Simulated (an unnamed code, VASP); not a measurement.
Two plane-wave programs on K2S

```
K S
1.0
     5.22623    0.00000    0.00000
     0.00000    5.22623    0.00000
     0.00000    0.00000   27.23875
K S
6 3
Direct
  0.50000 0.00000 0.33041
  0.00000 0.50000 0.33041
  0.00000 0.50000 0.46608
  0.50000 0.00000 0.46608
  0.50000 0.00000 0.60468
  0.00000 0.50000 0.60468
  0.50000 0.50000 0.39825
  0.00000 0.00000 0.52664
  0.50000 0.50000 0.65467
```

Alike in both runs: task single point; functional PBE; k mesh 11 × 11 × 1; occupations gaussian, width 0.05 eV; no spin polarisation.

```csv
,VASP,unnamed code
version,VASP 6.6.1,unnamed code
potentials or method,"VASP PAW PBE potentials, release 64 (K_sv, S), cutoff 400 eV","scalar-relativistic, plane waves, PAW"
valence electrons in the cell,72,72
```

```csv
,VASP,unnamed code,unnamed code less VASP
gap on the k mesh at the Fermi level (eV),none,none,-
rms of the force components (eV/Å),0.198,0.199,+0.0004
```

A gap of «none» marks a metal or a gap that the smearing closes. The functional is the same, so the differences come from potentials, cutoffs and numerics. The unnamed code's warnings: xc potential rough in thin density.

Time and hardware:

|  | VASP | unnamed code |
| --- | --- | --- |
| wall time | not given | 194 s |
| run on | 1 core | 1 thread |
| processor | Intel Xeon Platinum 8488C (Sapphire Rapids) | Arm Neoverse N1 |
| launch command | `mpirun -np 1 vasp_std > vasp.out` | `dft run input.yaml --threads 1 --pin off --max-ram 2211MiB --backend cpu --events-out ev --progress --plain --runs-dir out` |

Each run was timed once on a host shared with other jobs, which can slow it. A run may also have computed things that aren't shown. The unnamed code was a development build.
